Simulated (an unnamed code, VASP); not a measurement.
One calculation of MgSe, two programs

```
Mg Se
1.0
     4.19800    0.00000    0.00000
     0.00000    5.93686    0.00000
     0.00000    0.00000    4.19800
Mg Se
2 2
Direct
  0.00000 0.00000 0.00000
  0.50000 0.50000 0.49999
  0.50000 0.25000 0.00000
  0.00000 0.75000 0.49999
```

Alike in both runs: task single point; functional PBEsol; k mesh 4 × 4 × 4; occupations gaussian, width 0.1 eV; no spin polarisation.

```csv
,VASP,unnamed code
version,VASP 6.6.1,unnamed code
potentials or method,"VASP PAW PBE potentials, release 64 (Mg, Se), cutoff 600 eV","scalar-relativistic, plane waves, PAW"
valence electrons in the cell,16,52
```

```csv
,VASP,unnamed code,unnamed code less VASP
gap on the k mesh at the Fermi level (eV),2.52,2.52,-0.003
least direct gap on the mesh (eV),2.52,2.52,-0.003
```

VASP's potentials were made for PBE, not for PBEsol, and the unnamed code warns of the same on its side. VASP's potentials hold 16 valence electrons a cell and the unnamed code's 52, so a difference there can come from the potentials and not from the codes. The unnamed code's warnings: structure snapped to symmetry.

How long it took:

|  | VASP | unnamed code |
| --- | --- | --- |
| wall time | not given | 1.9 s |
| run on | 1 core | 2 threads |
| processor | Intel Xeon 6975P-C (Granite Rapids) | AMD EPYC 7R13 (Zen 3) |
| launch command | `mpirun -np 1 vasp_std > vasp.out` | `dft run input.yaml --threads 2 --pin off --max-ram 32768MiB --backend cpu --events-out ev --progress --plain --runs-dir out` |

Each time is that of a single run on a host shared with other jobs, which can slow it. A run may also have computed things that aren't shown. The unnamed code was a development build.
